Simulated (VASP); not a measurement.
**MoI3: single point with PBE+U**

Crystal: MoI3.

```
CELL_PARAMETERS angstrom
5.94773 0.00000 0.00000
0.00000 5.94773 0.00000
0.00000 0.00000 5.94773
ATOMIC_POSITIONS crystal
Mo 0.00000 0.00000 0.00000
I 0.50000 0.00000 0.00000
I 0.00000 0.00000 0.50000
I 0.00000 0.50000 0.00000
```

| Property | Result |
| --- | --- |
| Program | VASP 6.6.1 |
| Task | single point |
| Functional | PBE |
| Potentials or basis | VASP PAW PBE potentials, release 64 (Mo_sv, I) |
| Cutoff | 520 eV |
| k mesh | 6 × 6 × 6 |
| Occupations | gaussian, width 0.05 eV |
| Spin | collinear spin |
| Starting moments | [3.6, -0.22, -0.22, -0.22] μB |
| Hubbard terms | Mo d U = 4.4 eV |

```
Pressure                                              : -1.9 GPa
Net moment                                            : 3.26 μB per cell
Site moments                                          : Mo +3.09; I -0.04 μB
Valence electrons inside the program's atomic spheres : Mo 11.93; I 4.28
```

Levels at points of the mesh, in eV from the Fermi level:
Spin up:
| k point | band 16 | band 17 | band 18 | band 19 | band 20 | band 21 | band 22 | band 23 |
| --- | --- | --- | --- | --- | --- | --- | --- | --- |
| (0.00, 0.00, 0.00) | -0.62 | -0.41 | -0.41 | -0.41 | -0.24 | -0.24 | 1.71 | 5.02 |
| (0.50, 0.00, 0.00) | -0.49 | -0.49 | -0.36 | -0.36 | -0.24 | 0.50 | 5.22 | 6.27 |
| (0.50, 0.50, 0.00) | -0.80 | -0.35 | -0.35 | 0.04 | 0.10 | 3.15 | 5.88 | 5.88 |
| (0.50, 0.50, 0.50) | -0.78 | 0.10 | 0.10 | 0.10 | 3.16 | 3.16 | 5.08 | 5.08 |
Spin down:
| k point | band 12 | band 13 | band 14 | band 15 | band 16 | band 17 | band 18 | band 19 | band 20 | band 21 |
| --- | --- | --- | --- | --- | --- | --- | --- | --- | --- | --- |
| (0.00, 0.00, 0.00) | -0.61 | -0.61 | -0.44 | -0.44 | -0.44 | 2.35 | 2.35 | 2.38 | 2.38 | 2.38 |
| (0.50, 0.00, 0.00) | -1.13 | -1.13 | -0.73 | -0.50 | -0.50 | 2.35 | 2.40 | 2.58 | 3.32 | 3.32 |
| (0.50, 0.50, 0.00) | -1.12 | -1.12 | -0.99 | -0.99 | 0.11 | 2.44 | 3.33 | 3.33 | 3.69 | 5.09 |
| (0.50, 0.50, 0.50) | -2.02 | -2.02 | 0.11 | 0.11 | 0.11 | 3.69 | 3.69 | 3.69 | 5.10 | 5.10 |

Eigenvalues of the final occupation matrices:
| site | spin | trace | eigenvalues |
| --- | --- | --- | --- |
| site 1 d | 1 | 3.39 | 0.38 0.38 0.88 0.88 0.88 |
| site 1 d | 2 | 0.33 | 0.03 0.03 0.03 0.12 0.12 |

Run time: 2.3 min on 1 thread of Intel(R) Xeon(R) 6975P-C (Granite Rapids), on a shared host, peak memory 0.51 GiB.

Caveat: spin-orbit coupling is left out, which moves the levels of the heavy elements.
